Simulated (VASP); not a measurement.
The system is SnSe.

```
Sn Se
1.0
    11.57028    0.00000    0.00000
     0.00000    4.24514    0.00000
     0.00000    0.00000    4.51869
Sn Se
4 4
Cartesian
  10.1471 3.1839 4.1075
  7.2083 1.0613 1.8481
  4.3620 3.1839 2.6705
  1.4231 1.0613 0.4112
  7.4397 3.1839 4.4464
  9.9157 1.0613 2.1870
  1.6546 3.1839 2.3316
  4.1306 1.0613 0.0723
```

Base run:

* Program: VASP 6.6.1
* Functional: RPBE
* Dispersion: D3(BJ)
* Potentials or basis: VASP PAW PBE potentials, release 64 (Sn_d, Se)
* Cutoff: 520 eV
* k mesh: 3 × 6 × 6
* Occupations: fermi-dirac, width 0.05 eV
* Spin: no spin polarisation

Its results: band gap on the k mesh 0.61 eV (least direct gap 0.77 eV); pressure -10.0 GPa; largest force 0.107 eV/Å.

**Question.** The run is repeated on the same cell with these changes: functional from RPBE to PBE exchange alone; dispersion from D3(BJ) to none. What comes out?

**Answer.** Band gap on the k mesh 0.70 eV (least direct gap 0.88 eV); pressure 9.6 GPa; largest force 0.367 eV/Å.

Several settings changed at once.

Caveats: semilocal functionals underestimate gaps, and a narrow one can read as zero; spin-orbit coupling is left out, which moves the levels of the heavy elements; the cell stands under tension (at least some runs); the dispersion term is far too large for a dense solid, which distorts pressure and volume (at least some runs); the PAW data sets were made with another functional, which shifts forces and pressure a little (at least some runs); the cell stands under pressure (at least some runs).

A k mesh can miss the band edges.

Cost: of two timed runs behind this (inputs of 8 atoms), the shorter needed 4.1 min of wall time and the longer 8.7 min, on one MPI rank of AMD EPYC 7R13 or AMD EPYC 9R45 (Zen 5). Among them: RPBE+D3(BJ) single point, 8.7 min. Launch command: `mpirun -np 1 vasp_std > vasp.out`. The hosts were shared with other jobs, which can slow a run.
